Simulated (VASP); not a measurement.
# PtS3 (Fm-3m) in VASP: notebook

The runs below take PtS3 through single point, relaxation of cell and atoms, with PBE.

Everything below comes from runs of VASP 6.6.1. Logs are shortened: lines on timing, memory, paths and dates and some standing lists are left out, and cuts for length are marked.

**1. The cell of the first run**

It takes space group Fm-3m (No. 225, cubic). Conventional cell: a = 7.101 Å, b = 7.101 Å, c = 7.101 Å, α = 90.00°, β = 90.00°, γ = 90.00°. Pt (site symmetry m-3m) has 14 S at 3.07 to 3.55 Å within 4.0 Å. S (site symmetry m-3m) has 8 S at 3.07 Å and 6 Pt at 3.55 Å within 4.0 Å. S (site symmetry -43m) has 4 Pt at 3.07 Å and 10 S at 3.07 to 3.55 Å within 4.0 Å.

**2. Single point, PBE, collinear spin**

Input file INCAR:

```
PREC = Accurate
ENCUT = 500
EDIFF = 1E-6
ISMEAR = 0
SIGMA = 0.1
LREAL = False
LASPH = True
NELM = 200
ALGO = Normal
ISIF = 2
LWAVE = False
LCHARG = True
ISPIN = 2
MAGMOM = 1 0 0 0
LORBIT = 11
LMAXMIX = 4
GGA = PE
LELF = True
LVHAR = True
NBANDS = 26
GGA_COMPAT = False
```

Input file KPOINTS:

```
regular mesh
0
Gamma
  4 4 4
```

Input file POSCAR:

```
PtS3
1.0
    0.0000000000      3.5502986989      3.5502986989
    3.5502986989      0.0000000000      3.5502986989
    3.5502986989      3.5502986989      0.0000000000
Pt S
1 3
Direct
    0.0000000000      0.0000000000      0.0000000000
    0.5000000000      0.5000000000      0.5000000000
    0.2500000000      0.2500000000      0.2500000000
    0.7500000000      0.7500000000      0.7500000000
```

Potentials or basis: VASP PAW PBE potentials, release 64 (Pt, S).

The run is started by

```console
> cat potpaw_PBE.64/Pt/POTCAR potpaw_PBE.64/S/POTCAR > POTCAR
> mpirun -np 1 vasp_std > vasp.out
```

OUTCAR:

```text
PREC = Accurate
   ENCUT = 500
   EDIFF = 1E-6
   ISMEAR = 0
   LREAL = False
   LASPH = True
   NELM = 200
   ISIF = 2
   ISPIN = 2
   LORBIT = 11
   GGA = PE

 ion  position               nearest neighbor table
   1  0.000  0.000  0.000-   4 3.07   4 3.07   4 3.07   3 3.07   3 3.07   3 3.07   4 3.07   3 3.07

   2  0.500  0.500  0.500-
   3  0.250  0.250  0.250-   1 3.07   1 3.07   1 3.07   1 3.07
   4  0.750  0.750  0.750-   1 3.07   1 3.07   1 3.07   1 3.07

  LATTYP: Found a face centered cubic cell.
 ALAT       =     7.1005973978

  Lattice vectors:

 A1 = (   0.0000000000,   3.5502986989,   3.5502986989)
 A2 = (   3.5502986989,   0.0000000000,   3.5502986989)
 A3 = (   3.5502986989,   3.5502986989,   0.0000000000)

Analysis of symmetry for initial positions (statically):
=====================================================================
 Subroutine PRICEL returns:
 Original cell was already a primitive cell.

 Routine SETGRP: Setting up the symmetry group for a
 face centered cubic supercell.

 Subroutine GETGRP returns: Found 48 space group operations
 (whereof 48 operations were pure point group operations)
 out of a pool of 48 trial point group operations.

The static configuration has the point symmetry O_h .

Analysis of symmetry for dynamics (positions and initial velocities):
=====================================================================
 Subroutine PRICEL returns:
 Original cell was already a primitive cell.

 Routine SETGRP: Setting up the symmetry group for a
 face centered cubic supercell.

 Subroutine GETGRP returns: Found 48 space group operations
 (whereof 48 operations were pure point group operations)
 out of a pool of 48 trial point group operations.

The dynamic configuration has the point symmetry O_h .

Analysis of structural, dynamic, and magnetic symmetry:
=====================================================================
 Subroutine PRICEL returns:
 Original cell was already a primitive cell.

 Routine SETGRP: Setting up the symmetry group for a
 face centered cubic supercell.

 Subroutine GETGRP returns: Found 48 space group operations
 (whereof 48 operations were pure point group operations)
 out of a pool of 48 trial point group operations.

The overall configuration has the point symmetry O_h .

 Subroutine INISYM returns: Found 48 space group operations
 (whereof 48 operations are pure point group operations),
 and found     1 'primitive' translations

----------------------------------------------------------------------------------------

                                     Primitive cell

  volume of cell :      89.5003

  direct lattice vectors                    reciprocal lattice vectors
     0.000000000  3.550298699  3.550298699    -0.140833221  0.140833221  0.140833221
     3.550298699  0.000000000  3.550298699     0.140833221 -0.140833221  0.140833221
     3.550298699  3.550298699  0.000000000     0.140833221  0.140833221 -0.140833221

  length of vectors
     5.020880570  5.020880570  5.020880570     0.243930294  0.243930294  0.243930294

  position of ions in fractional coordinates (direct lattice)
     0.000000000  0.000000000  0.000000000
     0.500000000  0.500000000  0.500000000
     0.250000000  0.250000000  0.250000000
     0.750000000  0.750000000  0.750000000

  ion indices of the primitive-cell ions
   primitive index   ion index
                 1           1
                 2           2
                 3           3
                 4           4

----------------------------------------------------------------------------------------

 KPOINTS: regular mesh

Automatic generation of k-mesh.
 Grid dimensions read from file:
 generate k-points for:    4    4    4

 Generating k-lattice:

  Cartesian coordinates                     Fractional coordinates (reciprocal lattice)
    -0.035208305  0.035208305  0.035208305     0.250000000  0.000000000  0.000000000
     0.035208305 -0.035208305  0.035208305     0.000000000  0.250000000  0.000000000
     0.035208305  0.035208305 -0.035208305     0.000000000  0.000000000  0.250000000

  Length of vectors
     0.060982573  0.060982573  0.060982573

  Shift w.r.t. Gamma in fractional coordinates (k-lattice)
     0.000000000  0.000000000  0.000000000

 Subroutine IBZKPT returns following result:
 ===========================================

 Found      8 irreducible k-points:

 Following reciprocal coordinates:
            Coordinates               Weight
  0.000000  0.000000  0.000000      1.000000
  0.250000  0.000000  0.000000      8.000000
  0.500000  0.000000  0.000000      4.000000
  0.250000  0.250000  0.000000      6.000000
  0.500000  0.250000  0.000000     24.000000
 -0.250000  0.250000  0.000000     12.000000
  0.500000  0.500000  0.000000      3.000000
 -0.250000  0.500000  0.250000      6.000000
   k-points           NKPTS =      8   k-points in BZ     NKDIM =      8   number of bands    NBANDS=     26
   number of dos      NEDOS =    301   number of ions     NIONS =      4
   total plane-waves  NPLWV =  64000
   dimension x,y,z NGX =    40 NGY =   40 NGZ =   40
   dimension x,y,z NGXF=    80 NGYF=   80 NGZF=   80
   ions per type =               1   3
   NGX,Y,Z   is equivalent  to a cutoff of  13.24, 13.24, 13.24 a.u.
   NGXF,Y,Z  is equivalent  to a cutoff of  26.49, 26.49, 26.49 a.u.
 SYSTEM =  unknown system
   PREC   = accura    normal or accurate (medium, high low for compatibility)
   ISTART =      0    job   : 0-new  1-cont  2-samecut
   ICHARG =      2    charge: 1-file 2-atom 10-const
   ISPIN  =      2    spin polarized calculation?
   LNONCOLLINEAR =      F non collinear calculations
   LSORBIT =      F    spin-orbit coupling
   LASPH  =      T    aspherical Exc in radial PAW
   ENCUT  =  500.0 eV  36.75 Ry    6.06 a.u.   9.15  9.15  9.15*2*pi/ulx,y,z
   NELM   =    200;   NELMIN=  2; NELMDL= -5     # of ELM steps
   EDIFF  = 0.1E-05   stopping-criterion for ELM
   LREAL  =      F    real-space projection
   EDIFFG = 0.1E-04   stopping-criterion for IOM
   NSW    =      0    number of steps for IOM
   IBRION =     -1    ionic relax: 0-MD 1-quasi-New 2-CG
   NFREE  =      0    steps in history (QN), initial steepest desc. (CG)
   ISIF   =      2    stress and relaxation
   ISYM   =      2    0-nonsym 1-usesym 2-fastsym
   POTIM  = 0.5000    time-step for ionic-motion
   TEBEG  =    0.0;   TEEND  =   0.0 temperature during run
   PSTRESS=    0.0 pullay stress
   NELECT =      28.0000    total number of electrons
   NUPDOWN=      -1.0000    fix difference up-down
   EMIN   =  10.00;   EMAX   =-10.00  energy-range for DOS
   EFERMI =   0.00;   METHOD = LEGACY
   ISMEAR =     0;   SIGMA  =   0.10  broadening in eV -4-tet -1-fermi 0-gaus
   EFERMI_NEDOS =   21; number of points for ismear=-14 and -15
   IALGO  =     38    algorithm
   IMIX   =      4    mixing-type and parameters
     AMIX     =   0.40;   BMIX     =  1.00
     AMIX_MAG =   1.60;   BMIX_MAG =  1.00
  volume/ion in A,a.u.               =      22.38       150.99
  Fermi-wavevector in a.u.,A,eV,Ry     =   1.111355  2.100155 16.804676  1.235109
  Thomas-Fermi vector in A             =   2.247917
   LORBIT       =     11    0 simple, 1 ext, 2 COOP (PROOUT), +10 PAW based schemes
   GGA     = PE    functional components
   LHFCALC =     F    Hartree Fock is set to
   AEXX    =    0.0000 exact exchange contribution
   IVDW    =     0    specifies the selected vdW correction
   LEPSILON=     F    determine dielectric tensor
   LRPA    =     F    only Hartree local field effects (RPA)
 spin polarized calculation
 Gauss-broadening in eV      SIGMA  =   0.10
  energy-cutoff  :      500.00
  volume of cell :       89.50
 maximum number of plane-waves:      2281
 NGX is ok and might be reduce to    40
   NGX = 19   NGY = 19   NGZ = 19

 number of electron      28.0000003 magnetization       1.3935420

 Free energy of the ion-electron system (eV)
  ---------------------------------------------------
  ext. energy  EPLUGINS =         0.00000000
  ---------------------------------------------------
  free energy    TOTEN  =       -12.74414922 eV

  energy without entropy =      -12.71673304  energy(sigma->0) =      -12.73044113

 E-fermi :   3.7826     XC(G=0):  -9.9671

 val. band max:        3.7655500213   @ k =   0.0000   0.0000   0.0000
 cond. band min:       3.8427101382   @ k =  -0.2500   0.5000   0.2500
 fundamental gap:      0.0771601168
 Fermi energy:         3.7825993713

 spin component 1

 k-point     1 :       0.0000    0.0000    0.0000
  band No.  band energies     occupation
      1      -9.9181      1.00000
      2      -7.5387      1.00000
      3      -7.0001      1.00000
      4       0.1015      1.00000
      5       0.1015      1.00000
      6       0.1015      1.00000
[... 18 lines left out ...]
     25      15.8665      0.00000
     26      15.8665      0.00000
[... 179 lines left out ...]
      3      -8.2311      1.00000
      4      -1.3206      1.00000
      5       0.3728      1.00000
      6       0.3728      1.00000
[... 18 lines left out ...]
     25      15.1842      0.00000
     26      15.5135      0.00000
 Fermi energy:         3.7825993713

 spin component 2

 k-point     1 :       0.0000    0.0000    0.0000
  band No.  band energies     occupation
      1      -9.5445      1.00000
      2      -7.3060      1.00000
      3      -6.4299      1.00000
      4       0.2792      1.00000
      5       0.2792      1.00000
      6       0.2792      1.00000
[... 18 lines left out ...]
     25      16.2432      0.00000
     26      16.2432      0.00000
[... 180 lines left out ...]
      4      -1.0867      1.00000
      5       0.6862      1.00000
      6       0.6862      1.00000
[... 18 lines left out ...]
     25      15.3814      0.00000
     26      15.8578      0.00000

------------------------ aborting loop because EDIFF is reached ----------------------------------------

  FORCE on cell =-STRESS in cart. coord.  units (eV):
  Direction    XX          YY          ZZ          XY          YZ          ZX
  --------------------------------------------------------------------------------------
  -------------------------------------------------------------------------------------
  Total       -9.4983362     -9.4983362     -9.4983362     -0.0000000     -0.0000000     -0.0000000
  in kB     -170.0330886   -170.0330886   -170.0330886     -0.0000000     -0.0000000     -0.0000000
  external PRESSURE =    -170.0330886 kB  Pullay stress =       0.0000000 kB

 VOLUME and BASIS-vectors are now :
 -----------------------------------------------------------------------------
  energy-cutoff  :      500.00
  volume of cell :       89.50
      direct lattice vectors                 reciprocal lattice vectors
     0.000000000  3.550298699  3.550298699    -0.140833221  0.140833221  0.140833221
     3.550298699  0.000000000  3.550298699     0.140833221 -0.140833221  0.140833221
     3.550298699  3.550298699  0.000000000     0.140833221  0.140833221 -0.140833221

 POSITION                                       TOTAL-FORCE (eV/Angst)
 -----------------------------------------------------------------------------------
      0.00000      0.00000      0.00000         0.000000     -0.000000      0.000000
      3.55030      3.55030      3.55030         0.000000     -0.000000      0.000000
      1.77515      1.77515      1.77515        -0.000000     -0.000000     -0.000000
      5.32545      5.32545      5.32545         0.000000      0.000000      0.000000
 -----------------------------------------------------------------------------------
    total drift:                               -0.000000      0.000000      0.000000

  FREE ENERGIE OF THE ION-ELECTRON SYSTEM (eV)
  ---------------------------------------------------
  free  energy   TOTEN  =       -12.7441492203 eV

  energy  without entropy=      -12.7167330450  energy(sigma->0) =      -12.73044113

 total charge

# of ion       s       p       d       tot
------------------------------------------
    1        0.391   0.166   7.997   8.554
    2        1.429   2.003   0.000   3.433
    3        1.416   2.023   0.000   3.439
    4        1.416   2.023   0.000   3.439
--------------------------------------------------
tot          4.653   6.215   7.997  18.865

 magnetization (x)

# of ion       s       p       d       tot
------------------------------------------
    1        0.019   0.006   0.219   0.244
    2        0.013   0.447   0.000   0.460
    3        0.007   0.137   0.000   0.145
    4        0.007   0.137   0.000   0.145
--------------------------------------------------
tot          0.046   0.728   0.219   0.993
```

Wall time 74 s (1 thread of Intel Xeon (Emerald Rapids), shared host); peak memory 0.28 GiB.

What came out:

```
Free energy                                           : -12.7441 eV
Pressure                                              : -17.0 GPa
Net moment                                            : 1.39 μB per cell
Site moments                                          : Pt +0.24; S +0.46, +0.14 (each value once) μB
Valence electrons inside the program's atomic spheres : Pt 8.55; S 3.43, 3.44 (each value once)
```

Caveat: the k points lie up to 0.38 Å⁻¹ apart; spin-orbit coupling is left out, which moves the levels of the heavy elements.

**3. Single point, PBE**

This run uses another cell than the first one, of 15.42 Å³/atom.

Input file INCAR:

```
SYSTEM = PtS3
PREC = Accurate
ENCUT = 500
EDIFF = 1E-6
ISMEAR = 0
SIGMA = 0.1
LREAL = .FALSE.
LASPH = .TRUE.
NELM = 120
ALGO = Normal
ISIF = 2
LWAVE = .FALSE.
LCHARG = .TRUE.
GGA = PE
LELF = .TRUE.
LVHAR = .TRUE.
NBANDS = 22
GGA_COMPAT = .FALSE.
```

Input file KPOINTS:

```
regular mesh
0
G
  12 12 12
  0 0 0
```

Input file POSCAR:

```
PtS3
1.0
    0.0000000000      3.1359672916      3.1359672916
    3.1359672916      0.0000000000      3.1359672916
    3.1359672916      3.1359672916      0.0000000000
Pt S
1 3
Direct
    0.0000000000      0.0000000000      0.0000000000
    0.5000000000      0.5000000000      0.5000000000
    0.2500000000      0.2500000000      0.2500000000
    0.7500000000      0.7500000000      0.7500000000
```

Potentials or basis: VASP PAW PBE potentials, release 64 (Pt, S).

The run is started by

```console
> cat potpaw_PBE.64/Pt/POTCAR potpaw_PBE.64/S/POTCAR > POTCAR
> mpirun -np 1 vasp_std > vasp.out
```

OUTCAR:

```text
SYSTEM = PtS3
   PREC = Accurate
   ENCUT = 500
   EDIFF = 1E-6
   ISMEAR = 0
   LREAL = .FALSE.
   LASPH = .TRUE.
   NELM = 120
   ISIF = 2
   GGA = PE

 ion  position               nearest neighbor table
   1  0.000  0.000  0.000-   4 2.72   4 2.72   4 2.72   3 2.72   4 2.72   3 2.72   3 2.72   3 2.72
                             2 3.14   2 3.14   2 3.14   2 3.14   2 3.14   2 3.14
   2  0.500  0.500  0.500-   3 2.72   3 2.72   3 2.72   3 2.72   4 2.72   4 2.72   4 2.72   4 2.72
                             1 3.14   1 3.14   1 3.14   1 3.14   1 3.14   1 3.14
   3  0.250  0.250  0.250-   1 2.72   1 2.72   1 2.72   1 2.72   2 2.72   2 2.72   2 2.72   2 2.72

   4  0.750  0.750  0.750-   2 2.72   2 2.72   2 2.72   1 2.72   2 2.72   1 2.72   1 2.72   1 2.72

  LATTYP: Found a face centered cubic cell.
 ALAT       =     6.2719345832

  Lattice vectors:

 A1 = (   0.0000000000,   3.1359672916,   3.1359672916)
 A2 = (   3.1359672916,   0.0000000000,   3.1359672916)
 A3 = (   3.1359672916,   3.1359672916,   0.0000000000)

Analysis of symmetry for initial positions (statically):
=====================================================================
 Subroutine PRICEL returns:
 Original cell was already a primitive cell.

[... 176 lines left out ...]
 cond. band min:       8.9079645198   @ k =  -0.1667   0.1667   0.0000
 fundamental gap:      0.0201117433
 Fermi energy:         8.8952592595

 k-point     1 :       0.0000    0.0000    0.0000
  band No.  band energies     occupation
      1      -7.7371      2.00000
      2      -2.8577      2.00000
      3      -1.3942      2.00000
      4       2.6503      2.00000
      5       2.6503      2.00000
      6       2.6503      2.00000
[... 589 lines left out ...]
     21      17.7952      0.00000
     22      18.6838      0.00000

 [... further k-points ...]

------------------------ aborting loop because EDIFF is reached ----------------------------------------

  FORCE on cell =-STRESS in cart. coord.  units (eV):
  Direction    XX          YY          ZZ          XY          YZ          ZX
  --------------------------------------------------------------------------------------
  -------------------------------------------------------------------------------------
  Total       -0.0637071     -0.0637071     -0.0637071     -0.0000000     -0.0000000     -0.0000000
  in kB       -1.6548320     -1.6548320     -1.6548320     -0.0000000     -0.0000000     -0.0000000
  external PRESSURE =      -1.6548320 kB  Pullay stress =       0.0000000 kB

 VOLUME and BASIS-vectors are now :
 -----------------------------------------------------------------------------
  energy-cutoff  :      500.00
  volume of cell :       61.68
      direct lattice vectors                 reciprocal lattice vectors
     0.000000000  3.135967292  3.135967292    -0.159440438  0.159440438  0.159440438
     3.135967292  0.000000000  3.135967292     0.159440438 -0.159440438  0.159440438
     3.135967292  3.135967292  0.000000000     0.159440438  0.159440438 -0.159440438

 POSITION                                       TOTAL-FORCE (eV/Angst)
 -----------------------------------------------------------------------------------
      0.00000      0.00000      0.00000         0.000000      0.000000     -0.000000
      3.13597      3.13597      3.13597         0.000000      0.000000     -0.000000
      1.56798      1.56798      1.56798        -0.000000     -0.000000     -0.000000
      4.70395      4.70395      4.70395         0.000000      0.000000      0.000000
 -----------------------------------------------------------------------------------
    total drift:                                0.000000     -0.000000      0.000000

  FREE ENERGIE OF THE ION-ELECTRON SYSTEM (eV)
  ---------------------------------------------------
  free  energy   TOTEN  =       -14.9998266196 eV

  energy  without entropy=      -14.9760927644  energy(sigma->0) =      -14.98795969
```

It took 72 s on 1 thread of Intel Xeon 8481C, shared host; peak memory 0.23 GiB.

What came out:

```
Free energy            : -14.9998 eV
Pressure               : -0.2 GPa
Band gap on the k mesh : zero (bands 14 and 15 overlap by 0.63 eV)
```

Caveat: spin-orbit coupling is left out, which moves the levels of the heavy elements.

(Part 1 of 2 ends here.)

The gap in the log of VASP goes by the Fermi energy; the results here count the filled bands.